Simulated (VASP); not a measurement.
Write the native input for VASP 6.6.1 that does the following.

```
Task                   : single point
Functional             : revPBE
Dispersion             : D3(BJ)
Potentials or basis    : VASP PAW PBE potentials, release 64 (C, Te, K_sv)
Cutoff                 : 600 eV
k mesh                 : 4 × 4 × 4
Occupations            : fermi-dirac, width 0.05 eV
Spin                   : no spin polarisation
Dipole correction      : no
Further INCAR settings : ALGO = Normal; EDIFF = 1e-06; NBANDS = 26
```

The structure of K3TeC lies in POSCAR:

```
K3TeC
1.0
    6.5248961511      0.0000000000      0.0000000000
    0.0000000000      6.5248961511      0.0000000000
    0.0000000000      0.0000000000      6.5248961511
C Te K
1 1 3
Direct
    0.0000000000      0.0000000000      0.0000000000
    0.5000000000      0.5000000000      0.5000000000
    0.5000000000      0.5000000000      0.0000000000
    0.0000000000      0.5000000000      0.5000000000
    0.5000000000      0.0000000000      0.5000000000
```

The input as run:

INCAR

```
SYSTEM = K3TeC
PREC = Accurate ; ENCUT = 600
EDIFF = 1E-6 ; ISMEAR = -1
SIGMA = 0.05 ; LREAL = .False.
LASPH = .True. ; NELM = 120
ALGO = Normal ; ISIF = 2
LWAVE = .False. ; LCHARG = .True.
GGA = RE ; IVDW = 12
LELF = .True. ; LVHAR = .True.
NBANDS = 26 ; GGA_COMPAT = .False.
```

KPOINTS

```
Automatic mesh
0
Gamma
  4 4 4
  0 0 0
```

Potentials or basis: VASP PAW PBE potentials, release 64 (C, Te, K_sv).

Command:

```bash
$ cat potpaw_PBE.64/C/POTCAR potpaw_PBE.64/Te/POTCAR potpaw_PBE.64/K_sv/POTCAR > POTCAR
$ mpirun -np 1 vasp_std > vasp.out
```

It gave:

The pressure is 0.0 GPa and the band gap on the k mesh is zero (an odd number of electrons rules out a gap without spin polarisation). The dispersion energy per atom is -0.231 eV.

Caveat: the PAW data sets were made with another functional, which shifts forces and pressure a little; spin-orbit coupling is left out, which moves the levels of the heavy elements.

Wall time 56 s on 1 thread of Intel Xeon 8481C, with other jobs on the host, peak memory 0.46 GiB.
